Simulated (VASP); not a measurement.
A run of VASP 6.6.1 is set up as follows.

File INCAR:

```
SYSTEM = HCl
PREC     = Accurate       ! precision mode
ENCUT    = 520            ! plane-wave cutoff, eV
EDIFF    = 1E-6           ! SCF threshold, eV
ISMEAR   = -1             ! smearing method
SIGMA    = 0.05           ! smearing width, eV
LREAL    = Auto         
LASPH    = .TRUE.         ! aspherical terms in the spheres
NELM     = 60             ! most SCF steps
ALGO     = Normal         ! electronic algorithm
ISIF     = 2              ! what is computed and relaxed
LWAVE    = .FALSE.        ! write WAVECAR
LCHARG   = .FALSE.        ! write CHGCAR
GGA      = PE             ! functional
IVDW     = 12             ! dispersion correction
NBANDS   = 56             ! bands
```

File KPOINTS:

```
regular mesh
0
G
  1 1 1
  0 0 0
```

The input POSCAR:

```
HCl
1.0
    7.9895700000      0.0000000000      0.0000000000
    0.0000000000      7.9895700000      0.0000000000
    0.0000000000      0.0000000000      7.9895700000
Cl H
10 10
Direct
    0.2612155598      0.4578469179      0.6246018246
    0.4243657669      0.3258122778      0.2602643196
    0.7301269029     -0.0434316240      1.0001664670
    0.8024712219      0.5892432259      0.8254386657
    0.5404796503      0.8321348959      0.4790996261
   -0.0918822915      0.5082250985      0.3195040534
    0.0940726472      0.1541634907      1.0508450392
    0.1881703271      0.0591396033      0.5919592669
    0.7750730014      0.2042412796      0.6005454611
    0.3181397747      0.7948613004     -0.0546212124
    0.3712339963      0.3417705834      0.5615446138
    0.3166878818      0.2184973659      0.1974824678
    0.7606667192      0.0386253578      0.8527868208
    0.6983479712      0.6960199360      0.7525561451
    0.5310673791      0.8106193450      0.3063494030
    0.0394389185      0.5537970129      0.4105602679
    0.0364600348      0.1928389137      1.2022549399
    0.2225276204     -0.0723067700      0.4870099392
    0.9180594200      0.1760294985      0.5330574737
    0.1798720081      0.7338317331     -0.0287499828
```

Potentials or basis: VASP PAW PBE potentials, release 64 (Cl, H).

Launch:

```console
$ cat potpaw_PBE.64/Cl/POTCAR potpaw_PBE.64/H/POTCAR > POTCAR
$ mpirun -np 1 vasp_gam > vasp.out
```

Problem. What does it give for the dispersion energy per atom?

Solution. -0.061 eV.

Problem. Predict the pressure.

Solution. -0.8 GPa.

Stress tensor (GPa, compression positive):
```
 0.30  0.81 -0.21
 0.81 -0.30 -0.09
-0.21 -0.09 -2.44
```

Caveat: the k points lie up to 0.79 Å⁻¹ apart.

Time and hardware: the PBE+D3(BJ) single point behind this (20 atoms in its input) needed 33 s on one MPI rank of Intel Xeon Platinum 8488C (Sapphire Rapids). The host was shared, so the time is rough.
